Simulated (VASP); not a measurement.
**Ni: single point with BLYP**

Ni:

```
CELL_PARAMETERS angstrom
2.52272 0.00000 0.00000
-1.26136 2.18474 0.00000
0.00000 0.00000 4.15648
ATOMIC_POSITIONS crystal
Ni 0.33333 0.66667 0.25000
Ni 0.66667 0.33333 0.75000
```

This isn't the form of Ni at room conditions, which is fcc.

```yaml
Program: VASP 6.6.1
Task: single point
Functional: BLYP
Potentials_or_basis: VASP PAW PBE potentials, release 64 (Ni)
Cutoff: 600 eV
k_mesh: 16 × 16 × 9
Occupations: fermi-dirac, width 0.1 eV
Spin: no spin polarisation
Dipole_correction: no
Further_INCAR_settings: ALGO = Normal; EDIFF = 1e-06; NBANDS = 17
```

The pressure is 0.1 GPa. The band gap on the k mesh is zero (bands 10 and 11 overlap by 0.46 eV).

Stress tensor (GPa, compression positive):
```
 0.14  0.00  0.00
 0.00  0.14  0.00
 0.00  0.00 -0.02
```

Levels at points of the mesh, in eV from the Fermi level:
```csv
k point,band 8,band 9,band 10,band 11,band 12,band 13
"(0.00, 0.00, 0.00)",-1.05,-1.05,-0.17,-0.17,0.08,5.59
"(0.50, 0.00, 0.00)",-0.04,-0.01,0.07,1.60,3.30,9.32
```

Run time: 44 s on 1 thread of Intel Xeon 8481C (shared host), peak memory 0.18 GiB.

Caveat: the PAW data sets were made with another functional, which shifts forces and pressure a little; the run has no spin polarisation. Spin polarisation is off, so any magnetic state and its effect on volume and gap are missing.
